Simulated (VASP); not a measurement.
# Hg (P6/mmm) in VASP: further runs

Aim: see how the results for Hg move with the level of theory and the settings. Levels: PBE, PBEsol, PBE+D3(BJ). Tasks: single point.

Everything below comes from runs of VASP 6.6.1. Logs are shortened: lines on timing, memory, paths and dates and some standing lists are left out, and cuts for length are marked.

## Step 1: The cell of the first run

It takes space group P6/mmm (No. 191, hexagonal). The conventional cell has a = 4.540 Å, b = 4.540 Å, c = 3.870 Å, α = 90.00°, β = 90.00°, γ = 120.00°. Within 3.5 Å of Hg (site symmetry -6m2) lie 9 Hg at 2.62 to 3.26 Å. Within 4.3 Å of Hg (site symmetry 6/mmm) lie 14 Hg at 3.26 to 3.87 Å.

## Step 2: Single point, PBE

Contents of INCAR:

```
PREC = Accurate
ENCUT = 500
EDIFF = 1E-6
ISMEAR = 0
SIGMA = 0.1
LREAL = False
LASPH = True
NELM = 120
ALGO = Normal
ISIF = 2
LWAVE = False
LCHARG = False
GGA = PE
NBANDS = 25
GGA_COMPAT = False
```

Contents of KPOINTS:

```
regular mesh
0
Gamma
  6 6 4
```

Contents of POSCAR:

```
Hg
1.0
    4.5400020208      0.0000000000      0.0000000000
   -2.2700010104      3.9317570832      0.0000000000
    0.0000000000      0.0000000000      3.8700000000
Hg
3
Direct
    0.3333333333      0.6666666667      0.5000000000
    0.0000000000      0.0000000000      0.0000000000
    0.6666666667      0.3333333333      0.5000000000
```

Potentials or basis: VASP PAW PBE potentials, release 64 (Hg).

Run with:

```bash
$ cat potpaw_PBE.64/Hg/POTCAR > POTCAR
$ mpirun -np 1 vasp_std > vasp.out
```

OUTCAR:

```text
PREC = Accurate
   ENCUT = 500
   EDIFF = 1E-6
   ISMEAR = 0
   LREAL = False
   LASPH = True
   NELM = 120
   ISIF = 2
   GGA = PE

 ion  position               nearest neighbor table
   1  0.333  0.667  0.500-   3 2.62   3 2.62   3 2.62   2 3.26   2 3.26   2 3.26   2 3.26   2 3.26
                             2 3.26
   2  0.000  0.000  0.000-   1 3.26   3 3.26   1 3.26   3 3.26   1 3.26   1 3.26   3 3.26   3 3.26
                             3 3.26   3 3.26   1 3.26   1 3.26
   3  0.667  0.333  0.500-   1 2.62   1 2.62   1 2.62   2 3.26   2 3.26   2 3.26   2 3.26   2 3.26
                             2 3.26

  LATTYP: Found a hexagonal cell.
 ALAT       =     4.5400020208
 C/A-ratio  =     0.8524225281

  Lattice vectors:

 A1 = (   4.5400020208,   0.0000000000,   0.0000000000)
 A2 = (  -2.2700010104,   3.9317570832,   0.0000000000)
 A3 = (   0.0000000000,   0.0000000000,   3.8700000000)

Analysis of symmetry for initial positions (statically):
=====================================================================
 Subroutine PRICEL returns:
 Original cell was already a primitive cell.

 Routine SETGRP: Setting up the symmetry group for a
 hexagonal supercell.

 Subroutine GETGRP returns: Found 24 space group operations
 (whereof 24 operations were pure point group operations)
 out of a pool of 24 trial point group operations.

The static configuration has the point symmetry D_6h.

Analysis of symmetry for dynamics (positions and initial velocities):
=====================================================================
 Subroutine PRICEL returns:
 Original cell was already a primitive cell.

 Routine SETGRP: Setting up the symmetry group for a
 hexagonal supercell.

 Subroutine GETGRP returns: Found 24 space group operations
 (whereof 24 operations were pure point group operations)
 out of a pool of 24 trial point group operations.

The dynamic configuration has the point symmetry D_6h.

 Subroutine INISYM returns: Found 24 space group operations
 (whereof 24 operations are pure point group operations),
 and found     1 'primitive' translations

----------------------------------------------------------------------------------------

                                     Primitive cell

  volume of cell :      69.0802

[... 80 lines left out ...]
   ISPIN  =      1    spin polarized calculation?
   LNONCOLLINEAR =      F non collinear calculations
   LSORBIT =      F    spin-orbit coupling
   LASPH  =      T    aspherical Exc in radial PAW
   ENCUT  =  500.0 eV  36.75 Ry    6.06 a.u.   8.28  8.28  7.06*2*pi/ulx,y,z
   NELM   =    120;   NELMIN=  2; NELMDL= -5     # of ELM steps
   EDIFF  = 0.1E-05   stopping-criterion for ELM
   LREAL  =      F    real-space projection
   EDIFFG = 0.1E-04   stopping-criterion for IOM
   NSW    =      0    number of steps for IOM
   IBRION =     -1    ionic relax: 0-MD 1-quasi-New 2-CG
   NFREE  =      0    steps in history (QN), initial steepest desc. (CG)
   ISIF   =      2    stress and relaxation
   ISYM   =      2    0-nonsym 1-usesym 2-fastsym
   POTIM  = 0.5000    time-step for ionic-motion
   TEBEG  =    0.0;   TEEND  =   0.0 temperature during run
   PSTRESS=    0.0 pullay stress
   NELECT =      36.0000    total number of electrons
   NUPDOWN=      -1.0000    fix difference up-down
   EMIN   =  10.00;   EMAX   =-10.00  energy-range for DOS
   EFERMI =   0.00;   METHOD = LEGACY
   ISMEAR =     0;   SIGMA  =   0.10  broadening in eV -4-tet -1-fermi 0-gaus
   EFERMI_NEDOS =   21; number of points for ismear=-14 and -15
   IALGO  =     38    algorithm
   IMIX   =      4    mixing-type and parameters
     AMIX     =   0.40;   BMIX     =  1.00
     AMIX_MAG =   1.60;   BMIX_MAG =  1.00
  volume/ion in A,a.u.               =      23.03       155.39
  Fermi-wavevector in a.u.,A,eV,Ry     =   1.317421  2.489564 23.614230  1.735597
  Thomas-Fermi vector in A             =   2.447463
   LORBIT       =      0    0 simple, 1 ext, 2 COOP (PROOUT), +10 PAW based schemes
   GGA     = PE    functional components
   LHFCALC =     F    Hartree Fock is set to
   AEXX    =    0.0000 exact exchange contribution
   IVDW    =     0    specifies the selected vdW correction
   LEPSILON=     F    determine dielectric tensor
   LRPA    =     F    only Hartree local field effects (RPA)
 non-spin polarized calculation
 Gauss-broadening in eV      SIGMA  =   0.10
  energy-cutoff  :      500.00
  volume of cell :       69.08
 maximum number of plane-waves:      1778
 NGX is ok and might be reduce to    36

 number of electron      36.0000004 magnetization

 Free energy of the ion-electron system (eV)
  ---------------------------------------------------
  ext. energy  EPLUGINS =         0.00000000
  ---------------------------------------------------
  free energy    TOTEN  =         0.51679366 eV

  energy without entropy =        0.52221828  energy(sigma->0) =        0.51950597

 E-fermi :   3.2642     XC(G=0): -10.9249

 val. band max:        3.1865162017   @ k =   0.3333  -0.0000   0.0000
 cond. band min:       3.3513982530   @ k =   0.3333   0.1667   0.5000
 fundamental gap:      0.1648820513
 Fermi energy:         3.2642031600

 k-point     1 :       0.0000    0.0000    0.0000
  band No.  band energies     occupation
      1      -6.8354      2.00000
      2      -5.1067      2.00000
      3      -4.8561      2.00000
      4      -4.8561      2.00000
      5      -4.6473      2.00000
      6      -4.6473      2.00000
[... 577 lines left out ...]
     24      12.8950      0.00000
     25      13.0636      0.00000

------------------------ aborting loop because EDIFF is reached ----------------------------------------

  FORCE on cell =-STRESS in cart. coord.  units (eV):
  Direction    XX          YY          ZZ          XY          YZ          ZX
  --------------------------------------------------------------------------------------
  -------------------------------------------------------------------------------------
  Total        7.8353628      7.8353628      1.9568160      0.0000000     -0.0000000      0.0000000
  in kB      181.7255549    181.7255549     45.3844307      0.0000000     -0.0000000      0.0000000
  external PRESSURE =     136.2785135 kB  Pullay stress =       0.0000000 kB

 VOLUME and BASIS-vectors are now :
 -----------------------------------------------------------------------------
  energy-cutoff  :      500.00
  volume of cell :       69.08
      direct lattice vectors                 reciprocal lattice vectors
     4.540002021  0.000000000  0.000000000     0.220264219  0.127169606  0.000000000
    -2.270001010  3.931757083  0.000000000     0.000000000  0.254339212  0.000000000
     0.000000000  0.000000000  3.870000000     0.000000000  0.000000000  0.258397933

 POSITION                                       TOTAL-FORCE (eV/Angst)
 -----------------------------------------------------------------------------------
     -0.00000      2.62117      1.93500        -0.000000      0.000000     -0.000000
      0.00000      0.00000      0.00000        -0.000000      0.000000      0.000000
      2.27000      1.31059      1.93500         0.000000      0.000000      0.000000
 -----------------------------------------------------------------------------------
    total drift:                                0.000000     -0.000000     -0.000000

  FREE ENERGIE OF THE ION-ELECTRON SYSTEM (eV)
  ---------------------------------------------------
  free  energy   TOTEN  =         0.5167936601 eV

  energy  without entropy=        0.5222182772  energy(sigma->0) =        0.51950597
```

stdout:

```text
POSCAR found type information on POSCAR Hg
 POSCAR found :  1 types and       3 ions
 scaLAPACK will be used
 LDA part: xc-table for (Slater+PW92), standard interpolation
 POSCAR, INCAR and KPOINTS ok, starting setup
 FFT: planning ... GRIDC
 FFT: planning ... GRID_SOFT
 FFT: planning ... GRID
 WAVECAR not read
 entering main loop
```

Wall time 25 s (1 thread of Intel Xeon Platinum 8259CL at 2.50GHz (Skylake/Cascade Lake), shared host); peak memory 0.18 GiB.

What came out:

```
Free energy            : 0.5168 eV
Pressure               : 13.6 GPa
Band gap on the k mesh : zero (bands 18 and 19 overlap by 6.13 eV)
```

Stress tensor (GPa, compression positive):
```
18.17  0.00  0.00
 0.00 18.17  0.00
 0.00  0.00  4.54
```

Caveat: the k points lie up to 0.41 Å⁻¹ apart, too coarse for converged energies and pressures of a metal; spin-orbit coupling is left out, which moves the levels of the heavy elements.

## Step 3: Single point, PBE

Contents of INCAR:

```
SYSTEM = Hg
  PREC = Accurate
  ENCUT = 500
  EDIFF = 1E-6
  ISMEAR = 0
  SIGMA = 0.1
  LREAL = .False.
  LASPH = .True.
  NELM = 120
  ALGO = Normal
  ISIF = 2
  LWAVE = .False.
  LCHARG = .True.
  GGA = PE
  LELF = .True.
  LVHAR = .True.
  NBANDS = 25
  NELECT = 38.0
  GGA_COMPAT = .False.
```

Contents of KPOINTS:

```
Automatic mesh
0
Gamma
  6 6 6
  0 0 0
```

POSCAR is that of step 2.

Potentials or basis: VASP PAW PBE potentials, release 64 (Hg).

Run with:

```bash
$ cat potpaw_PBE.64/Hg/POTCAR > POTCAR
$ mpirun -np 1 vasp_std > vasp.out
```

It took 34 s on 1 thread of Intel Xeon Platinum 8259CL at 2.50GHz (Skylake/Cascade Lake), shared host; peak memory 0.19 GiB.

It converged, with:

- Free energy: 8.3912 eV

Levels at points of the mesh, in eV from the Fermi level:
| k point | band 15 | band 16 | band 17 | band 18 | band 19 | band 20 | band 21 | band 22 | band 23 | band 24 |
| --- | --- | --- | --- | --- | --- | --- | --- | --- | --- | --- |
| (0.00, 0.00, 0.00) | -7.55 | -7.55 | -1.30 | 0.06 | 0.91 | 1.77 | 1.77 | 1.98 | 1.98 | 5.91 |
| (0.50, 0.00, 0.00) | -7.48 | -7.45 | -6.62 | -2.56 | -1.39 | 4.24 | 4.29 | 5.13 | 5.89 | 7.51 |
| (0.00, 0.00, 0.50) | -7.67 | -7.67 | -7.07 | 2.48 | 2.48 | 2.60 | 2.91 | 3.42 | 3.57 | 3.72 |
| (0.50, 0.00, 0.50) | -7.62 | -5.78 | -4.78 | -4.10 | -3.27 | 0.55 | 1.67 | 1.88 | 2.97 | 10.31 |

Caveat: the cell carries a net charge on a neutralising background, which shifts energy and pressure; the cell is charged against a uniform background, so pressure and absolute levels hang on convention; spin-orbit coupling is left out, which moves the levels of the heavy elements.

## Step 4: Single point, PBE

Contents of INCAR:

```
SYSTEM = Hg
  PREC = Accurate
  ENCUT = 500
  EDIFF = 1E-6
  ISMEAR = -5
  SIGMA = 0.1
  LREAL = .FALSE.
  LASPH = .TRUE.
  NELM = 120
  ALGO = Normal
  ISIF = 2
  LWAVE = .FALSE.
  LCHARG = .FALSE.
  GGA = PE
  NBANDS = 25
  GGA_COMPAT = .FALSE.
```

Contents of KPOINTS:

```
regular mesh
0
G
  6 6 6
  0 0 0
```

Contents of POSCAR:

```
Hg
1.0
    4.5400020208      0.0000000000      0.0000000000
   -2.2700010104      3.9317570832      0.0000000000
    0.0000000000      0.0000000000      3.8700000000
Hg
3
Direct
    0.4343333333      0.8586666667      0.9260000000
    0.1010000000      0.1920000000      0.4260000000
    0.7676666667      0.5253333333      0.9260000000
```

Potentials or basis: VASP PAW PBE potentials, release 64 (Hg).

Run with:

```bash
$ cat potpaw_PBE.64/Hg/POTCAR > POTCAR
$ mpirun -np 1 vasp_std > vasp.out
```

OUTCAR:

```text
SYSTEM = Hg
   PREC = Accurate
   ENCUT = 500
   EDIFF = 1E-6
   ISMEAR = -5
   LREAL = .FALSE.
   LASPH = .TRUE.
   NELM = 120
   ISIF = 2
   GGA = PE

 ion  position               nearest neighbor table
   1  0.434  0.859  0.926-   3 2.62   3 2.62   3 2.62   2 3.26   2 3.26   2 3.26   2 3.26   2 3.26
                             2 3.26
   2  0.101  0.192  0.426-   3 3.26   3 3.26   1 3.26   1 3.26   1 3.26   1 3.26   3 3.26   3 3.26
                             1 3.26   1 3.26   3 3.26   3 3.26
   3  0.768  0.525  0.926-   1 2.62   1 2.62   1 2.62   2 3.26   2 3.26   2 3.26   2 3.26   2 3.26
                             2 3.26

  LATTYP: Found a hexagonal cell.
 ALAT       =     4.5400020208
 C/A-ratio  =     0.8524225281

  Lattice vectors:

 A1 = (   4.5400020208,   0.0000000000,   0.0000000000)
 A2 = (  -2.2700010104,   3.9317570832,   0.0000000000)
 A3 = (   0.0000000000,   0.0000000000,   3.8700000000)

Analysis of symmetry for initial positions (statically):
=====================================================================
 Subroutine PRICEL returns:
 Original cell was already a primitive cell.

 Routine SETGRP: Setting up the symmetry group for a
 hexagonal supercell.

[... 168 lines left out ...]
  ---------------------------------------------------
  free energy    TOTEN  =         0.50150383 eV

  energy without entropy =        0.50150383  energy(sigma->0) =        0.50150383

 E-fermi :   3.2603     XC(G=0): -10.9205

 val. band max:        3.5973709229   @ k =   0.0000   0.0000   0.0000
 cond. band min:       3.1592319237   @ k =   0.1667   0.1667   0.3333
 fundamental gap:     -0.4381389992
 Fermi energy:         3.2603078565

 k-point     1 :       0.0000    0.0000    0.0000
  band No.  band energies     occupation
      1      -6.8196      2.00000
      2      -5.1047      2.00000
      3      -4.8322      2.00000
      4      -4.8322      2.00000
      5      -4.6338      2.00000
      6      -4.6338      2.00000
[... 661 lines left out ...]
     24      13.0947      0.00000
     25      14.2231      0.00000

 [... further k-points ...]
[... 5 lines left out ...]
  --------------------------------------------------------------------------------------
  -------------------------------------------------------------------------------------
  Total        8.2240853      8.2240853      1.7907771      0.0000000     -0.0000000     -0.0000000
  in kB      190.7411959    190.7411959     41.5334893      0.0000000     -0.0000000     -0.0000000
  external PRESSURE =     141.0052937 kB  Pullay stress =       0.0000000 kB

 VOLUME and BASIS-vectors are now :
 -----------------------------------------------------------------------------
  energy-cutoff  :      500.00
  volume of cell :       69.08
      direct lattice vectors                 reciprocal lattice vectors
     4.540002021  0.000000000  0.000000000     0.220264219  0.127169606  0.000000000
    -2.270001010  3.931757083  0.000000000     0.000000000  0.254339212  0.000000000
     0.000000000  0.000000000  3.870000000     0.000000000  0.000000000  0.258397933

 POSITION                                       TOTAL-FORCE (eV/Angst)
 -----------------------------------------------------------------------------------
      0.02270      3.37607      3.58362         0.000000      0.000000      0.000000
      0.02270      0.75490      1.64862         0.000000      0.000000      0.000000
      2.29270      2.06548      3.58362        -0.000000      0.000000      0.000000
 -----------------------------------------------------------------------------------
    total drift:                               -0.000002      0.000001      0.000044

  FREE ENERGIE OF THE ION-ELECTRON SYSTEM (eV)
  ---------------------------------------------------
  free  energy   TOTEN  =         0.5015038300 eV

  energy  without entropy=        0.5015038300  energy(sigma->0) =        0.50150383
```

OSZICAR:

```text
N       E                     dE             d eps       ncg     rms          rms(c)
DAV:   1     0.292964317288E+03    0.29296E+03   -0.18266E+04  1400   0.137E+03
DAV:   2     0.781504070271E+01   -0.28515E+03   -0.27323E+03  1429   0.371E+02
DAV:   3     0.365731780346E+00   -0.74493E+01   -0.74283E+01  1648   0.670E+01
DAV:   4     0.349389772256E+00   -0.16342E-01   -0.16378E-01  1517   0.290E+00
DAV:   5     0.349362351266E+00   -0.27421E-04   -0.27478E-04  1654   0.116E-01    0.105E+01
DAV:   6     0.486124832606E+00    0.13676E+00   -0.28648E-01  1620   0.607E+00    0.726E+00
DAV:   7     0.500048831174E+00    0.13924E-01   -0.10538E-01  1540   0.273E+00    0.177E+00
DAV:   8     0.501672939574E+00    0.16241E-02   -0.19517E-02  1505   0.146E+00    0.192E-01
DAV:   9     0.501633079114E+00   -0.39860E-04   -0.18714E-04  1622   0.152E-01    0.622E-02
DAV:  10     0.501513439110E+00   -0.11964E-03   -0.52987E-05  1543   0.577E-02    0.959E-03
DAV:  11     0.501498262407E+00   -0.15177E-04   -0.59563E-06  1648   0.228E-02    0.575E-03
DAV:  12     0.501505435125E+00    0.71727E-05   -0.69777E-07   793   0.759E-03    0.210E-03
DAV:  13     0.501504417785E+00   -0.10173E-05   -0.10607E-07   787   0.240E-03    0.468E-04
DAV:  14     0.501503829966E+00   -0.58782E-06   -0.68729E-09   780   0.832E-04
   1 F= 0.50150383E+00 E0= 0.50150383E+00  d E =0.000000E+00
```

stdout:

```text
POSCAR found type information on POSCAR Hg
 POSCAR found :  1 types and       3 ions
 scaLAPACK will be used
 LDA part: xc-table for (Slater+PW92), standard interpolation
 POSCAR, INCAR and KPOINTS ok, starting setup
 FFT: planning ... GRIDC
 FFT: planning ... GRID_SOFT
 FFT: planning ... GRID
 WAVECAR not read
 entering main loop
 -----------------------------------------------------------------------------
|                                                                             |
|           W    W    AA    RRRRR   N    N  II  N    N   GGGG   !!!           |
|           W    W   A  A   R    R  NN   N  II  NN   N  G    G  !!!           |
|           W    W  A    A  R    R  N N  N  II  N N  N  G       !!!           |
|           W WW W  AAAAAA  RRRRR   N  N N  II  N  N N  G  GGG   !            |
|           WW  WW  A    A  R   R   N   NN  II  N   NN  G    G                |
|           W    W  A    A  R    R  N    N  II  N    N   GGGG   !!!           |
|                                                                             |
|     Tetrahedron method does not include variations of the Fermi             |
|     occupations, so forces and stress will be inaccurate. We suggest        |
|     using a different smearing scheme ISMEAR = 1 or 2 for metals in         |
|     relaxations.                                                            |
|                                                                             |
 -----------------------------------------------------------------------------
```

Run time: 37 s. Hardware: 1 thread of Intel Xeon Platinum 8259CL at 2.50GHz (Skylake/Cascade Lake), shared host; peak memory 0.19 GiB.

What came out:

```yaml
Free_energy: 0.5015 eV
Pressure: 14.1 GPa
Band_gap_on_the_k_mesh: zero (bands 18 and 19 overlap by 6.12 eV)
```

Caveat: the stress differs along the axes, from 4 to 19 GPa; spin-orbit coupling is left out, which moves the levels of the heavy elements; tetrahedron occupations give inexact forces and stress in metals.

(Part 1 of 2 ends here.)

The gap in the log of VASP goes by the Fermi energy; the results here count the filled bands.